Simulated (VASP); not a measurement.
**Cr: single point with r2SCAN**

The system is Cr.

```
Cr
1.0
    -1.41496    1.41496    1.41496
     1.41496   -1.41496    1.41496
     1.41496    1.41496   -1.41496
Cr
1
Direct
  0.00000 0.00000 0.00000
```

```yaml
Program: VASP 6.6.1
Task: single point
Functional: r2SCAN
Potentials_or_basis: VASP PAW PBE potentials, release 64 (Cr_pv)
Cutoff: 520 eV
k_mesh: 15 × 15 × 15
Occupations: gaussian, width 0.6 eV
Spin: no spin polarisation
```

```
Pressure               : 1.2 GPa
Band gap on the k mesh : zero (band 6 reaches 13.65 eV, above the bottom of band 7 at 10.23 eV)
```

Levels at points of the mesh, in eV from the Fermi level:
| k point | band 2 | band 3 | band 4 | band 5 | band 6 | band 7 | band 8 | band 9 | band 10 | band 11 |
| --- | --- | --- | --- | --- | --- | --- | --- | --- | --- | --- |
| (0.00, 0.00, 0.00) | -44.23 | -44.23 | -8.44 | -0.92 | -0.92 | -0.92 | 1.50 | 1.50 | 3.30 | 23.30 |

Wall time 43 s on 1 thread of Intel Xeon 6975P-C, on a shared host, peak memory 0.13 GiB.

Caveat: the PAW data sets were made with another functional, which shifts forces and pressure a little; the run has no spin polarisation. Spin polarisation is off, so any magnetic state and its effect on volume and gap are missing.
